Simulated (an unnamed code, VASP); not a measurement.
# Two plane-wave programs on C

```
C
1.0
     0.00000   -4.23330    0.00000
    -2.44557   -2.11665   -3.35975
     2.44557   -2.11665   -3.35975
C
8
Direct
  0.81659 0.48554 0.51446
  0.83329 0.00000 0.00000
  0.33329 0.75000 0.25000
  0.33329 0.25000 0.75000
  0.16671 0.50000 0.50000
  0.16671 0.00000 0.00000
  0.66671 0.75000 0.25000
  0.66671 0.25000 0.75000
```

Alike in both runs: task single point; functional LDA; k mesh 10 × 10 × 10; occupations gaussian, width 0.03 eV; no spin polarisation.

```csv
,VASP,unnamed code
version,VASP 6.6.1,unnamed code
potentials or method,"VASP PAW LDA potentials, release 64 (C)","scalar-relativistic, plane waves, PAW"
plane-wave cutoff (eV),520,420
valence electrons in the cell,32,32
```

|  | VASP | unnamed code | unnamed code less VASP |
| --- | --- | --- | --- |
| gap on the k mesh at the Fermi level (eV) | none | none | - |
| pressure (GPa) | 2.2 | 1.4 | -0.79 |
| traceless stress, the component that is largest in VASP (GPa) | 3.50 | 3.03 | -0.469 |
| rms of the force components (eV/Å) | 1.712 | 1.715 | +0.0025 |

LDA's correlation is that of Perdew and Zunger in VASP and of Perdew and Wang (1992) in the unnamed code. Atom by atom the forces differ by 0.004 eV/Å (rms over components). A gap of «none» marks a metal or a gap that the smearing closes.

Run times:

- unnamed code: 37 s of wall time on 1 thread of an Arm Neoverse V2, started by `dft run input.yaml --threads 1 --pin off --max-ram 2560MiB --backend cpu --events-out ev --progress --plain --runs-dir out`.

Each time is that of a single run on a shared host, so it is rough. A time includes anything else that the run computed. The unnamed code was a development build. These times show the scale of the cost.
